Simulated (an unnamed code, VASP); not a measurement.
## TiH3Br: VASP beside the unnamed code

```xyz
10
Lattice="5.2504 0.0000 0.0000 -2.6252 4.5470 0.0000 0.0000 0.0000 5.5037" Properties=species:S:1:pos:R:3 pbc="T T T"
Ti    0.0000    0.0000    2.7518
Ti    0.0000    0.0000    0.0000
H     2.6252    3.3360    4.1278
H     1.0487    0.6055    4.1278
H    -1.5765    3.9415    1.3759
H     4.2017    0.6055    4.1278
H     1.5765    3.9415    1.3759
H     0.0000    1.2110    1.3759
Br    2.6252    1.5157    1.3759
Br    0.0000    3.0313    4.1278
```

Change from the starting cell: species swapped into the CsCuCl3 type (P6_3/mmc, No. 194).

Alike in both runs: functional PBE; k mesh 12 × 12 × 8; occupations gaussian, width 0.1 eV; no spin polarisation.

The unnamed code relaxed the structure, and its values are those at the end. VASP's run is a single point on that final structure, the one shown.

|  | VASP | unnamed code |
| --- | --- | --- |
| version | VASP 6.6.1 | unnamed code |
| potentials or method | VASP PAW PBE potentials, release 64 (Ti_sv, H, Br) | scalar-relativistic, plane waves, PAW |
| plane-wave cutoff (eV) | 520 | 420 |
| valence electrons in the cell | 44 | 44 |

```tsv
	VASP	unnamed code	unnamed code less VASP
gap on the k mesh at the Fermi level (eV)	none	none	-
pressure (GPa)	0.0	0.0	+0.04
rms of the force components (eV/Å)	0.005	0.000	-0.0044
```

A gap of «none» marks a metal or a gap that the smearing closes. With one functional, cell and mesh, what is left measures potentials, basis and numerics.

Run times:

- unnamed code: 79 s of wall time on 1 thread of an Intel Xeon Platinum 8488C (Sapphire Rapids), started by `dft run input.yaml --threads 1 --pin off --max-ram 2560MiB --backend cpu --events-out ev --progress --plain --runs-dir out`.

Each run was timed once on a shared host, so it is rough. The unnamed code's time covers its whole relaxation, of 4 steps. The unnamed code was a development build.
